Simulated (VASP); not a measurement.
Crystal: Pd3PtSe4.

```
Pd Pt Se
1.0
     0.00000    4.54634    4.54634
     4.54634    0.00000    4.54634
     4.54634    4.54634    0.00000
Pd Pt Se
3 1 4
Direct
  0.75000 0.75000 0.75000
  0.00000 0.00000 0.00000
  0.50000 0.50000 0.50000
  0.25000 0.25000 0.25000
  0.88085 0.88085 0.88085
  0.88085 0.88085 0.35745
  0.88085 0.35745 0.88085
  0.35745 0.88085 0.88085
```

The cell was generated, and may not be a known phase.

```yaml
Program: VASP 6.6.1
Task: relaxation of cell and atoms
Functional: PBE
Potentials_or_basis: VASP PAW PBE potentials, release 64 (Pd, Pt, Se)
Cutoff: 500 eV
k_mesh: 2 × 2 × 2
Occupations: gaussian, width 0.15 eV
Spin: no spin polarisation
```

At the start: pressure 60.1 GPa; volume 23.49 Å³/atom.

Problem. How do energy, volume and symmetry change on relaxing?

Solution. Over 21 steps the energy falls by 2026.5 meV/atom and the volume is 39.83 Å³/atom (+69.5 %); space group F-43m (No. 216, to 0.1 Å) before and after.

The path:
| step | energy change (eV) | largest force (eV/Å) | pressure (GPa) | volume (Å³) |
| --- | --- | --- | --- | --- |
| 1 | 0.0000 | 12.2129 | 60.06 | 187.94 |
| 2 | -8.4969 | 6.0520 | 3.26 | 543.64 |
| 3 | -8.5037 | 6.0571 | 3.27 | 542.88 |
| 4 | -7.0270 | 1.2471 | -5.76 | 723.95 |
| 5 | -10.1007 | 0.9854 | -1.66 | 608.25 |
| 6 | -10.1204 | 1.2607 | -1.35 | 602.06 |
| 7 | -10.1220 | 1.3913 | -1.21 | 599.31 |
| 8 | -10.7300 | 1.5445 | -0.93 | 558.26 |
| 9 | -12.6635 | 2.3484 | -1.05 | 446.44 |
| 10 | -15.2220 | 0.1427 | 7.65 | 269.65 |
| 11 | -14.5436 | 3.4464 | -0.07 | 356.87 |
| 12 | -15.5598 | 2.9358 | 1.86 | 311.23 |
| 13 | -15.6578 | 2.1119 | 4.06 | 289.94 |
| 14 | -15.7756 | 0.3399 | 4.55 | 284.54 |
| 15 | -15.8162 | 0.5064 | 4.25 | 286.33 |
| 16 | -16.0345 | 0.4000 | 2.63 | 296.45 |
| 17 | -16.2035 | 0.2483 | 0.34 | 315.22 |
| 18 | -16.2074 | 0.2275 | 0.02 | 318.41 |
| 19 | -16.2074 | 0.2233 | -0.04 | 319.08 |
| 20 | -16.2102 | 0.1363 | -0.03 | 318.90 |
| 21 | -16.2118 | 0.0017 | -0.01 | 318.62 |

Final structure:
```
CELL_PARAMETERS angstrom
0.00000 5.42099 5.42099
5.42099 0.00000 5.42099
5.42099 5.42099 0.00000
ATOMIC_POSITIONS crystal
Pd 0.75000 0.75000 0.75000
Pd 0.00000 0.00000 0.00000
Pd 0.50000 0.50000 0.50000
Pt 0.25000 0.25000 0.25000
Se 0.87495 0.87495 0.87495
Se 0.87495 0.87495 0.37516
Se 0.87495 0.37516 0.87495
Se 0.37516 0.87495 0.87495
```

Caveat: the k points lie up to 0.50 Å⁻¹ apart in the final cell; the volume moved by over 15 % at a fixed basis, so the end points are rough.

The PBE cell relaxation behind this (8 atoms in its input) needed 3 min of wall time on 8 MPI ranks of Intel Xeon Platinum 8488C (Sapphire Rapids). Command: `mpirun -np 8 vasp_std > vasp.out`. The host was shared with other jobs, which can slow a run.
